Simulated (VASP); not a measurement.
# HC16 (a cell with a defect) in VASP: further runs

The runs below take HC16 (a cell with a defect) through single point, with LDA.

Program: VASP 6.6.1. These are calculated values, not measurements. Logs are shortened: lines on timing, memory, paths and dates and some standing lists are left out, and cuts for length are marked.

### 1 The cell of the first run

The cell holds a defect, 17 atoms: a = 5.049 Å, b = 5.049 Å, c = 5.049 Å, α = 60.00°, β = 60.00°, γ = 60.00°.

### 2 Single point, LDA

File INCAR:

```
SYSTEM = HC16
ALGO = Normal
EDIFF = 1E-7
ENCUT = 520
GGA = CA
ISIF = 2
ISMEAR = -1
LASPH = .TRUE.
LCHARG = .FALSE.
LREAL = Auto
LWAVE = .FALSE.
NBANDS = 46
NELECT = 64.0
NELM = 80
PREC = Accurate
SIGMA = 0.02
```

File KPOINTS:

```
k-points
0
G
  3 3 3
  0 0 0
```

File POSCAR:

```
HC16
1.0
    0.0000000000      3.5700000000      3.5700000000
    3.5700000000      0.0000000000      3.5700000000
    3.5700000000      3.5700000000      0.0000000000
C H
16 1
Direct
    0.0044401961     -0.0141726891      0.0057200280
    0.1329551821      0.1074361345      0.1303602241
    0.0050711485     -0.0108151261      0.5059067227
    0.1310225490      0.1090729692      0.6318813725
    0.0055117647      0.4807442577      0.0062647059
    0.1299822129      0.6116656863      0.1204371148
   -0.0049050420      0.4758308123      0.5012705882
    0.1356096639      0.6224836134      0.6418864146
    0.5069519608     -0.0135166667      0.0057169468
    0.6312369748      0.1117795518      0.1300056022
    0.5065826331     -0.0091731092      0.5040033613
    0.6312420168      0.1124313725      0.6325131653
    0.5082810924      0.4853990196      0.0038334734
    0.6331443978      0.6128724090      0.1286598039
    0.5165908964      0.4865967787      0.5069603641
    0.6306963585      0.6175319328      0.6314644258
    0.2277420168      0.5486829132      0.4098140056
```

Potentials or basis: VASP PAW LDA potentials, release 64 (C, H).

Command:

```sh
> cat potpaw_LDA.64/C/POTCAR potpaw_LDA.64/H/POTCAR > POTCAR
> mpirun -np 1 vasp_std > vasp.out
```

OUTCAR:

```text
SYSTEM = HC16
   EDIFF = 1E-7
   ENCUT = 520
   GGA = CA
   ISIF = 2
   ISMEAR = -1
   LASPH = .TRUE.
   LREAL = Auto
   NELECT = 64.0
   NELM = 80
   PREC = Accurate

 ion  position               nearest neighbor table
   1  0.004  0.986  0.006-  10 1.54   4 1.54   6 1.54   2 1.54
   2  0.133  0.107  0.130-   5 1.54   9 1.54   1 1.54   3 1.55
   3  0.005  0.989  0.506-   8 1.51   4 1.53  12 1.54   2 1.55
   4  0.131  0.109  0.632-   7 1.52   3 1.53   1 1.54  11 1.55
   5  0.006  0.481  0.006-   8 1.51   6 1.52  14 1.54   2 1.54
   6  0.130  0.612  0.120-   5 1.52   1 1.54  13 1.56   7 1.57
   7  0.995  0.476  0.501-  17 1.20  16 1.51   4 1.52   6 1.57   8 1.76
   8  0.136  0.622  0.642-  17 1.20   5 1.51   3 1.51  15 1.57   7 1.76
   9  0.507  0.986  0.006-  12 1.54  14 1.54  10 1.54   2 1.54
  10  0.631  0.112  0.130-   1 1.54  13 1.54   9 1.54  11 1.54
  11  0.507  0.991  0.504-  16 1.54  10 1.54  12 1.55   4 1.55
  12  0.631  0.112  0.633-   9 1.54   3 1.54  15 1.54  11 1.55
  13  0.508  0.485  0.004-  16 1.54  10 1.54  14 1.55   6 1.56
  14  0.633  0.613  0.129-   5 1.54   9 1.54  13 1.55  15 1.56
  15  0.517  0.487  0.507-  16 1.52  12 1.54  14 1.56   8 1.57
  16  0.631  0.618  0.631-   7 1.51  15 1.52  13 1.54  11 1.54
  17  0.228  0.549  0.410-   8 1.20   7 1.20

  LATTYP: Found a face centered cubic cell.
 ALAT       =     7.1400000000

  Lattice vectors:

 A1 = (   0.0000000000,   3.5700000000,   3.5700000000)
 A2 = (   3.5700000000,   0.0000000000,   3.5700000000)
 A3 = (   3.5700000000,   3.5700000000,   0.0000000000)

Analysis of symmetry for initial positions (statically):
=====================================================================
 Subroutine PRICEL returns:
 Original cell was already a primitive cell.

 Routine SETGRP: Setting up the symmetry group for a
 face centered cubic supercell.

 Subroutine GETGRP returns: Found  1 space group operations
 (whereof  1 operations were pure point group operations)
 out of a pool of 48 trial point group operations.

The static configuration has the point symmetry C_1 .

Analysis of symmetry for dynamics (positions and initial velocities):
=====================================================================
 Subroutine PRICEL returns:
 Original cell was already a primitive cell.

 Routine SETGRP: Setting up the symmetry group for a
 face centered cubic supercell.

 Subroutine GETGRP returns: Found  1 space group operations
 (whereof  1 operations were pure point group operations)
 out of a pool of 48 trial point group operations.

The dynamic configuration has the point symmetry C_1 .

 Subroutine INISYM returns: Found  1 space group operations
 (whereof  1 operations are pure point group operations),
 and found     1 'primitive' translations

----------------------------------------------------------------------------------------

                                     Primitive cell

  volume of cell :      90.9986

  direct lattice vectors                    reciprocal lattice vectors
     0.000000000  3.570000000  3.570000000    -0.140056022  0.140056022  0.140056022
     3.570000000  0.000000000  3.570000000     0.140056022 -0.140056022  0.140056022
     3.570000000  3.570000000  0.000000000     0.140056022  0.140056022 -0.140056022

  length of vectors
     5.048742418  5.048742418  5.048742418     0.242584147  0.242584147  0.242584147

  position of ions in fractional coordinates (direct lattice)
     0.004440196  0.985827311  0.005720028
     0.132955182  0.107436134  0.130360224
     0.005071149  0.989184874  0.505906723
     0.131022549  0.109072969  0.631881372
     0.005511765  0.480744258  0.006264706
     0.129982213  0.611665686  0.120437115
[... 9 lines left out ...]
     0.630696359  0.617531933  0.631464426
     0.227742017  0.548682913  0.409814006

  ion indices of the primitive-cell ions
   primitive index   ion index
                 1           1
                 2           2
                 3           3
                 4           4
                 5           5
                 6           6
[... 9 lines left out ...]
                16          16
                17          17

----------------------------------------------------------------------------------------

 KPOINTS: k-points

Automatic generation of k-mesh.
 Grid dimensions read from file:
 generate k-points for:    3    3    3

 Generating k-lattice:

  Cartesian coordinates                     Fractional coordinates (reciprocal lattice)
    -0.046685341  0.046685341  0.046685341     0.333333333  0.000000000  0.000000000
     0.046685341 -0.046685341  0.046685341     0.000000000  0.333333333  0.000000000
     0.046685341  0.046685341 -0.046685341     0.000000000  0.000000000  0.333333333

  Length of vectors
     0.080861382  0.080861382  0.080861382

  Shift w.r.t. Gamma in fractional coordinates (k-lattice)
     0.000000000  0.000000000  0.000000000

 Subroutine IBZKPT returns following result:
 ===========================================

 Found     14 irreducible k-points:

 Following reciprocal coordinates:
            Coordinates               Weight
  0.000000  0.000000  0.000000      1.000000
  0.333333  0.000000  0.000000      2.000000
  0.000000  0.333333  0.000000      2.000000
  0.000000  0.000000  0.333333      2.000000
  0.333333  0.333333  0.333333      2.000000
  0.333333  0.333333  0.000000      2.000000
  0.000000  0.333333  0.333333      2.000000
  0.333333  0.000000  0.333333      2.000000
 -0.333333  0.333333  0.000000      2.000000
  0.000000 -0.333333  0.333333      2.000000
  0.333333  0.000000 -0.333333      2.000000
  0.333333  0.333333 -0.333333      2.000000
 -0.333333  0.333333 -0.333333      2.000000
  0.333333 -0.333333 -0.333333      2.000000
   k-points           NKPTS =     14   k-points in BZ     NKDIM =     14   number of bands    NBANDS=     46
   number of dos      NEDOS =    301   number of ions     NIONS =     17
   total plane-waves  NPLWV =  64000
   dimension x,y,z NGX =    40 NGY =   40 NGZ =   40
   dimension x,y,z NGXF=    80 NGYF=   80 NGZF=   80
   ions per type =              16   1
   NGX,Y,Z   is equivalent  to a cutoff of  13.17, 13.17, 13.17 a.u.
   NGXF,Y,Z  is equivalent  to a cutoff of  26.34, 26.34, 26.34 a.u.
 SYSTEM =  HC16
   PREC   = accura    normal or accurate (medium, high low for compatibility)
   ISTART =      0    job   : 0-new  1-cont  2-samecut
   ICHARG =      2    charge: 1-file 2-atom 10-const
   ISPIN  =      1    spin polarized calculation?
   LNONCOLLINEAR =      F non collinear calculations
   LSORBIT =      F    spin-orbit coupling
   LASPH  =      T    aspherical Exc in radial PAW
   ENCUT  =  520.0 eV  38.22 Ry    6.18 a.u.   9.39  9.39  9.39*2*pi/ulx,y,z
   NELM   =     80;   NELMIN=  2; NELMDL= -5     # of ELM steps
   EDIFF  = 0.1E-06   stopping-criterion for ELM
   LREAL  =      T    real-space projection
   EDIFFG = 0.1E-05   stopping-criterion for IOM
   NSW    =      0    number of steps for IOM
   IBRION =     -1    ionic relax: 0-MD 1-quasi-New 2-CG
   NFREE  =      0    steps in history (QN), initial steepest desc. (CG)
   ISIF   =      2    stress and relaxation
   ISYM   =      2    0-nonsym 1-usesym 2-fastsym
   POTIM  = 0.5000    time-step for ionic-motion
   TEBEG  =    0.0;   TEEND  =   0.0 temperature during run
   PSTRESS=    0.0 pullay stress
   NELECT =      64.0000    total number of electrons
   NUPDOWN=      -1.0000    fix difference up-down
   EMIN   =  10.00;   EMAX   =-10.00  energy-range for DOS
   EFERMI =   0.00;   METHOD = LEGACY
   ISMEAR =    -1;   SIGMA  =   0.02  broadening in eV -4-tet -1-fermi 0-gaus
   EFERMI_NEDOS =   21; number of points for ismear=-14 and -15
   IALGO  =     38    algorithm
   IMIX   =      4    mixing-type and parameters
     AMIX     =   0.40;   BMIX     =  1.00
     AMIX_MAG =   1.60;   BMIX_MAG =  1.00
  volume/ion in A,a.u.               =       5.35        36.12
  Fermi-wavevector in a.u.,A,eV,Ry     =   1.455872  2.751200 28.838420  2.119564
  Thomas-Fermi vector in A             =   2.572856
   LORBIT       =      0    0 simple, 1 ext, 2 COOP (PROOUT), +10 PAW based schemes
   GGA     = CA    functional components
   LHFCALC =     F    Hartree Fock is set to
   AEXX    =    0.0000 exact exchange contribution
   IVDW    =     0    specifies the selected vdW correction
   LEPSILON=     F    determine dielectric tensor
   LRPA    =     F    only Hartree local field effects (RPA)
 non-spin polarized calculation
  energy-cutoff  :      520.00
  volume of cell :       91.00
 maximum number of plane-waves:      2453
 NGX is ok and might be reduce to    40

 number of electron      64.0000001 magnetization

 Free energy of the ion-electron system (eV)
  ---------------------------------------------------
  ext. energy  EPLUGINS =         0.00000000
  ---------------------------------------------------
  free energy    TOTEN  =      -172.07172038 eV

  energy without entropy =     -172.07172038  energy(sigma->0) =     -172.07172038

 E-fermi :  10.4119     XC(G=0): -13.4945

 val. band max:        9.8956803263   @ k =   0.0000   0.0000   0.0000
 cond. band min:      12.7350527524   @ k =   0.0000   0.0000   0.0000
 fundamental gap:      2.8393724261
 Fermi energy:        10.4119475935

 k-point     1 :       0.0000    0.0000    0.0000
  band No.  band energies     occupation
      1     -11.8347      2.00000
      2      -6.7429      2.00000
      3      -5.7841      2.00000
      4      -5.7086      2.00000
      5      -5.6587      2.00000
      6      -4.7067      2.00000
[... 36 lines left out ...]
     43      17.5853      0.00000
     44      17.9602      0.00000

 k-point     2 :       0.3333    0.0000    0.0000
  band No.  band energies     occupation
      1     -11.1211      2.00000
      2      -8.7819      2.00000
      3      -6.5236      2.00000
      4      -5.9596      2.00000
      5      -5.7349      2.00000
      6      -5.0482      2.00000
[... 36 lines left out ...]
     43      17.6595      0.00000
     44      17.9326      0.00000

 k-point     3 :       0.0000    0.3333    0.0000
  band No.  band energies     occupation
      1     -11.1439      2.00000
      2      -8.7270      2.00000
      3      -6.4141      2.00000
      4      -5.9380      2.00000
      5      -5.7689      2.00000
      6      -5.1574      2.00000
[... 36 lines left out ...]
     43      17.8291      0.00000
     44      17.8965      0.00000

 k-point     4 :       0.0000    0.0000    0.3333
  band No.  band energies     occupation
      1     -11.1213      2.00000
      2      -8.7816      2.00000
      3      -6.5231      2.00000
      4      -5.9591      2.00000
      5      -5.7354      2.00000
      6      -5.0489      2.00000
[... 412 lines left out ...]
     43      19.1677      0.00000
     44      19.4485      0.00000

 k-point    13 :      -0.3333    0.3333   -0.3333
  band No.  band energies     occupation
      1     -10.1351      2.00000
      2      -9.0920      2.00000
      3      -8.6519      2.00000
      4      -6.8724      2.00000
      5      -6.5561      2.00000
      6      -4.3176      2.00000
[... 36 lines left out ...]
     43      19.0607      0.00000
     44      19.4467      0.00000

 k-point    14 :       0.3333   -0.3333   -0.3333
  band No.  band energies     occupation
      1     -10.0783      2.00000
      2      -9.1695      2.00000
      3      -8.6950      2.00000
      4      -6.8073      2.00000
      5      -6.5252      2.00000
      6      -4.3962      2.00000
[... 36 lines left out ...]
     43      19.1678      0.00000
     44      19.4504      0.00000
 [bands above 44 left out]

------------------------ aborting loop because EDIFF is reached ----------------------------------------

  FORCE on cell =-STRESS in cart. coord.  units (eV):
  Direction    XX          YY          ZZ          XY          YZ          ZX
  --------------------------------------------------------------------------------------
  -------------------------------------------------------------------------------------
  Total      -14.4657199    -14.2747073    -14.4588525      2.1900512      2.2121642      1.5687581
  in kB     -254.6924017   -251.3293172   -254.5714909     38.5593952     38.9487302     27.6205240
  external PRESSURE =    -253.5310699 kB  Pullay stress =       0.0000000 kB

 VOLUME and BASIS-vectors are now :
 -----------------------------------------------------------------------------
  energy-cutoff  :      520.00
  volume of cell :       91.00
      direct lattice vectors                 reciprocal lattice vectors
     0.000000000  3.570000000  3.570000000    -0.140056022  0.140056022  0.140056022
     3.570000000  0.000000000  3.570000000     0.140056022 -0.140056022  0.140056022
     3.570000000  3.570000000  0.000000000     0.140056022  0.140056022 -0.140056022

 POSITION                                       TOTAL-FORCE (eV/Angst)
 -----------------------------------------------------------------------------------
      3.53982      0.03627      3.53525        -0.000153      0.001400      0.002176
      0.84893      0.94004      0.85820        -0.001130     -0.001938     -0.010517
      5.33748      1.82419      3.54949         0.001765     -0.007343      0.004256
      2.64521      2.72357      0.85714        -0.007481      0.010764     -0.003928
      1.73862      0.04204      1.73593        -0.002296      0.001218     -0.007246
      2.61361      0.89400      2.64768         0.002261     -0.001465      0.005291
[... 9 lines left out ...]
      4.45892      4.50591      4.45617         0.007346     -0.000148     -0.001972
      3.42183      2.27607      2.77184        -0.036547     -0.002185      0.037290
 -----------------------------------------------------------------------------------
    total drift:                               -0.015061      0.010215     -0.026191

  FREE ENERGIE OF THE ION-ELECTRON SYSTEM (eV)
  ---------------------------------------------------
  free  energy   TOTEN  =      -172.0717203774 eV

  energy  without entropy=     -172.0717203774  energy(sigma->0) =     -172.07172038
```

Run time: 55 s. Hardware: 1 thread of AMD EPYC 9R45 (Zen 5), shared host; peak memory 0.17 GiB.

The run converged, but its numbers aren't listed here, since they failed a check.

Caveat: the k points lie up to 0.51 Å⁻¹ apart; the cell carries a net charge on a neutralising background, which shifts energy and pressure; the cell is charged against a uniform background, so pressure and absolute levels hang on convention.

(Part 1 of 2 ends here.)
